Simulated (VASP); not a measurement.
# Si12CO in VASP: notebook, part 2 of 2

VASP 6.6.1. Earlier steps stand in the parts before.

### 5 Single point, PBE

Input file INCAR:

```
SYSTEM = Si12CO
ALGO     = Normal         ! electronic algorithm
DIPOL    = 0.5 0.5 0.295
EDIFF    = 1E-6           ! SCF threshold, eV
ENCUT    = 520            ! plane-wave cutoff, eV
GGA      = PE             ! functional
GGA_COMPAT= .False.      
IDIPOL   = 3            
ISIF     = 2              ! what is computed and relaxed
ISMEAR   = 0              ! smearing method
LASPH    = .True.         ! aspherical terms in the spheres
LCHARG   = .True.         ! write CHGCAR
LDIPOL   = .True.       
LELF     = .True.         ! ELF
LREAL    = .False.        ! projectors in reciprocal space
LVACPOTAV= .True.       
LVHAR    = .True.       
LWAVE    = .False.        ! write WAVECAR
NBANDS   = 42             ! bands
NELM     = 120            ! most SCF steps
NELMDL   = -8           
PREC     = Accurate       ! precision mode
SIGMA    = 0.05           ! smearing width, eV
```

Input file KPOINTS:

```
k-points
0
Gamma
  4 5 1
  0 0 0
```

Input file POSCAR:

```
Si12CO
1.0
    7.7350711403      0.0000000000      0.0000000000
    0.0000000000      5.4695212563      0.0000000000
    0.0000000000      0.0000000000     21.7238421161
Si C O
12 1 1
Direct
    0.2500000000      0.0000000000      0.1841294914
    0.7500000000      0.0000000000      0.1841294914
    0.0000000000      0.2500000000      0.1841294914
    0.5000000000      0.2500000000      0.1841294914
    0.0000000000      0.5024402206      0.2710384099
    0.5000000000      0.5024402206      0.2710384099
    0.2500000000      0.7475597794      0.2710384099
    0.7500000000      0.7475597794      0.2710384099
    0.2500000000      0.0098635024      0.3555467801
    0.7500000000      0.0098635024      0.3555467801
    0.0000000000      0.2401364976      0.3555467801
    0.5000000000      0.2401364976      0.3555467801
    0.0000000000      0.0098635024      0.4222937207
   -0.0612234856      0.0710869880      0.4685373577
```

On the command line:

```
> cat potpaw_PBE.64/Si/POTCAR potpaw_PBE.64/C/POTCAR potpaw_PBE.64/O/POTCAR > POTCAR
> mpirun -np 1 vasp_std > vasp.out
```

Wall time 26 min (1 thread of AMD EPYC 9755, shared host); peak memory 0.93 GiB.

Results (log left out):

```yaml
Free_energy: -70.3751 eV
Largest_force: 3.971 eV/Å
Band_gap_on_the_k_mesh: zero (bands 29 and 30 overlap by 0.19 eV)
```

Forces in eV/Å, atoms in the order of the input:
```
Si   0.135  0.569  0.054
Si  -0.136  0.678  0.040
Si   0.011 -0.836  0.407
Si   0.026 -0.663 -0.051
Si  -0.074  0.578 -0.129
Si   0.038 -0.029 -0.013
Si  -0.081 -0.224 -0.343
Si   0.077 -0.170 -0.221
Si  -0.196  0.034 -0.065
Si  -0.040 -0.350 -0.703
Si   0.404  1.059 -2.594
Si   0.077  0.138  0.402
C    0.178 -0.724 -0.732
O   -0.420 -0.061  3.948
```

Levels at points of the mesh, in eV from the Fermi level:
```csv
k point,band 25,band 26,band 27,band 28,band 29,band 30,band 31,band 32,band 33,band 34
"(0.00, 0.00, 0.00)",-0.98,-0.93,-0.63,-0.39,-0.13,0.08,0.28,0.36,1.13,1.64
"(0.50, 0.00, 0.00)",-1.28,-0.77,-0.76,-0.35,-0.28,-0.16,0.63,0.92,1.17,1.99
```

### 6 Single point, PBE

Input file INCAR:

```
PREC = Accurate
ENCUT = 520
EDIFF = 1E-6
ISMEAR = 0
SIGMA = 0.05
LREAL = F
LASPH = T
NELM = 120
ALGO = Normal
ISIF = 2
LWAVE = F
LCHARG = F
LDIPOL = T
IDIPOL = 3
DIPOL = 0.5 0.5 0.295
GGA = PE
NBANDS = 42
GGA_COMPAT = F
NELMDL = -8
```

Input file KPOINTS:

```
regular mesh
0
Gamma
  4 5 1
```

Edit POSCAR of step 5 so:

```diff
@@ -21,2 +21,2 @@
     0.0000000000      0.0098635024      0.4222937207
-   -0.0612234856      0.0710869880      0.4685373577
+   -0.0681033179     -0.0345079048      0.4685373577
```

Potentials or basis: VASP PAW PBE potentials, release 64 (Si, C, O).

On the command line:

```
> cat potpaw_PBE.64/Si/POTCAR potpaw_PBE.64/C/POTCAR potpaw_PBE.64/O/POTCAR > POTCAR
> mpirun -np 1 vasp_std > vasp.out
```

OUTCAR:

```text
PREC = Accurate
   ENCUT = 520
   EDIFF = 1E-6
   ISMEAR = 0
   LREAL = F
   LASPH = T
   NELM = 120
   ISIF = 2
   GGA = PE
   NELMDL = -8

 ion  position               nearest neighbor table
   1  0.250  0.000  0.184-   7 2.34   4 2.37   3 2.37
   2  0.750  0.000  0.184-   8 2.34   4 2.37   3 2.37
   3  0.000  0.250  0.184-   5 2.34   2 2.37   1 2.37
   4  0.500  0.250  0.184-   6 2.34   2 2.37   1 2.37
   5  0.000  0.502  0.271-  11 2.33   3 2.34   8 2.35   7 2.35
   6  0.500  0.502  0.271-  12 2.33   4 2.34   8 2.35   7 2.35
   7  0.250  0.748  0.271-   9 2.33   1 2.34   6 2.35   5 2.35
   8  0.750  0.748  0.271-  10 2.33   2 2.34   6 2.35   5 2.35
   9  0.250  0.010  0.356-  11 2.31  12 2.31   7 2.33  13 2.42
  10  0.750  0.010  0.356-  11 2.31  12 2.31   8 2.33  13 2.42
  11  0.000  0.240  0.356-  13 1.92  10 2.31   9 2.31   5 2.33
  12  0.500  0.240  0.356-   9 2.31  10 2.31   6 2.33
  13  0.000  0.010  0.422-  14 1.16  11 1.92   9 2.42  10 2.42
  14  0.932  0.965  0.469-  13 1.16

[... 695 lines left out ...]

  FORCE on cell =-STRESS in cart. coord.  units (eV):
  Direction    XX          YY          ZZ          XY          YZ          ZX
  --------------------------------------------------------------------------------------
  -------------------------------------------------------------------------------------
  Total       -0.6922605      2.6725288      5.5910739      0.3149207     -1.6298286     -0.0040804
  in kB       -1.2067849      4.6588927      9.7466541      0.5489862     -2.8412029     -0.0071131
  external PRESSURE =       4.3995873 kB  Pullay stress =       0.0000000 kB

 VOLUME and BASIS-vectors are now :
 -----------------------------------------------------------------------------
  energy-cutoff  :      520.00
  volume of cell :      919.07
      direct lattice vectors                 reciprocal lattice vectors
     7.735071140  0.000000000  0.000000000     0.129281293  0.000000000  0.000000000
     0.000000000  5.469521256  0.000000000     0.000000000  0.182831358  0.000000000
     0.000000000  0.000000000 21.723842116     0.000000000  0.000000000  0.046032373

 POSITION                                       TOTAL-FORCE (eV/Angst)
 -----------------------------------------------------------------------------------
      1.93377      0.00000      4.00000         0.118862      0.713072      0.159975
      5.80130      0.00000      4.00000        -0.100231      0.699775      0.117663
      0.00000      1.36738      4.00000        -0.019432     -0.759885      0.330422
      3.86754      1.36738      4.00000         0.006312     -0.653720     -0.123014
      0.00000      2.74811      5.88800        -0.181473      0.642308     -0.566402
      3.86754      2.74811      5.88800        -0.006560     -0.034970     -0.068046
      1.93377      4.08879      5.88800         0.062961     -0.207913     -0.223457
      5.80130      4.08879      5.88800         0.026997     -0.163895     -0.088642
      1.93377      0.05395      7.72384        -0.292898     -0.112220     -0.180823
      5.80130      0.05395      7.72384        -0.316305     -0.323534     -0.996276
      0.00000      1.31343      7.72384         0.515056      0.042787     -0.710295
      3.86754      1.31343      7.72384         0.067257      0.132058      0.410360
      0.00000      0.05395      9.17384         0.458307      1.261152     -0.961272
      7.20829      5.28078     10.17843        -0.338855     -1.235014      2.899807
 -----------------------------------------------------------------------------------
    total drift:                                0.000243     -0.000001     -0.000680

  FREE ENERGIE OF THE ION-ELECTRON SYSTEM (eV)
  ---------------------------------------------------
  free  energy   TOTEN  =       -70.8628436892 eV

  energy  without entropy=      -70.8552002639  energy(sigma->0) =      -70.85902198

 vacuum level on the upper side and lower side of the slab         3.141         2.707
```

It took 27 min on 1 thread of AMD EPYC 9755, shared host; peak memory 0.93 GiB.

What came out:

```yaml
Free_energy: -70.8628 eV
Largest_force: 3.170 eV/Å
Band_gap_on_the_k_mesh: zero (bands 29 and 30 overlap by 0.21 eV)
```

Forces on the atoms (eV/Å):
```
Si   0.119  0.713  0.160
Si  -0.100  0.700  0.118
Si  -0.019 -0.760  0.330
Si   0.006 -0.654 -0.123
Si  -0.181  0.642 -0.566
Si  -0.007 -0.035 -0.068
Si   0.063 -0.208 -0.223
Si   0.027 -0.164 -0.089
Si  -0.293 -0.112 -0.181
Si  -0.316 -0.324 -0.996
Si   0.515  0.043 -0.710
Si   0.067  0.132  0.410
C    0.458  1.261 -0.961
O   -0.339 -1.235  2.900
```

### 7 Summary

| cell | gap on the mesh (eV) | largest force (eV/Å) |
| --- | --- | --- |
| as given, atomic positions A | none | 4.95 |
| as given, atomic positions B | none | 4.75 |
| as given, atomic positions C | none | 2.89 |
| as given, atomic positions D | none | 3.97 |
| as given, atomic positions E | none | 3.17 |

Alike in all rows: task single point; level PBE; potentials or basis VASP PAW PBE potentials, release 64 (Si, C, O); no spin polarisation; k mesh 4 × 5 × 1; cutoff (eV) 520; smearing gaussian 0.05 eV.

Total energies depend on the potentials used, so only differences within one code and one set of settings carry meaning.
